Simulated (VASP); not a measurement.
Input of a VASP 6.6.1 run:

INCAR

```
PREC = Accurate ; ENCUT = 520
EDIFF = 1E-6 ; ISMEAR = -1
SIGMA = 0.1 ; LREAL = F
LASPH = T ; NELM = 80
ALGO = Normal ; ISIF = 2
LWAVE = F ; LCHARG = F
GGA = PE ; IVDW = 12
NBANDS = 84
```

KPOINTS

```
regular mesh
0
Gamma
  2 2 2
```

The input POSCAR:

```
Ti12H
1.0
    5.9000000000      0.0000000000      0.0000000000
   -4.4250000000      7.6643250000      0.0000000000
    0.0000000000      0.0000000000      4.6846000000
Ti H
12 1
Direct
    0.0370575000      0.0178619774      0.0166929941
    0.1350232751      0.2158050448      0.4734449046
    0.0067850287      0.3233291908      0.0092643982
    0.1733074129      0.5715963245      0.4904580967
   -0.0150425662      0.6727794033      0.0117405968
    0.1308046523      0.8685304968      0.5151346967
    0.5101008411     -0.0038881441     -0.0227767579
    0.6570034787      0.2188972936      0.4874482346
    0.5114785320      0.3536775907      0.0247192930
    0.6723793476      0.5614323505      0.4815565897
    0.5010851173      0.6409044502     -0.0368014345
    0.6698780728      0.8868882778      0.5270247193
    0.6608377891      0.2222243968      0.9462067199
```

Potentials or basis: VASP PAW PBE potentials, release 64 (Ti_sv, H).

Run with:

```sh
$ cat potpaw_PBE.64/Ti_sv/POTCAR potpaw_PBE.64/H/POTCAR > POTCAR
$ mpirun -np 1 vasp_std > vasp.out
```

Problem. Estimate the pressure.

Solution. -3.6 GPa.

Problem. Estimate the dispersion energy per atom.

Solution. -0.561 eV.

Forces on the atoms (eV/Å):
```
Ti  -0.053 -0.764 -0.438
Ti   0.651  0.541  1.299
Ti  -0.087  0.931 -0.685
Ti  -0.161 -0.784 -0.080
Ti   0.980 -0.075 -0.418
Ti   0.583  1.198 -0.088
Ti  -0.319 -1.105  0.668
Ti  -0.379 -0.112  0.402
Ti   0.022 -0.945 -0.570
Ti  -0.323 -0.482  0.481
Ti  -0.812  1.489  0.616
Ti  -0.029 -0.171 -0.689
H   -0.071  0.278 -0.498
```

Caveat: the k points lie up to 0.67 Å⁻¹ apart, too coarse for converged energies and pressures of a metal.

Time and hardware: the PBE+D3(BJ) single point behind this (13 atoms in its input) needed 3.3 min on one MPI rank of AMD EPYC 9R45 (Zen 5). The host was shared with other jobs, which can slow a run.
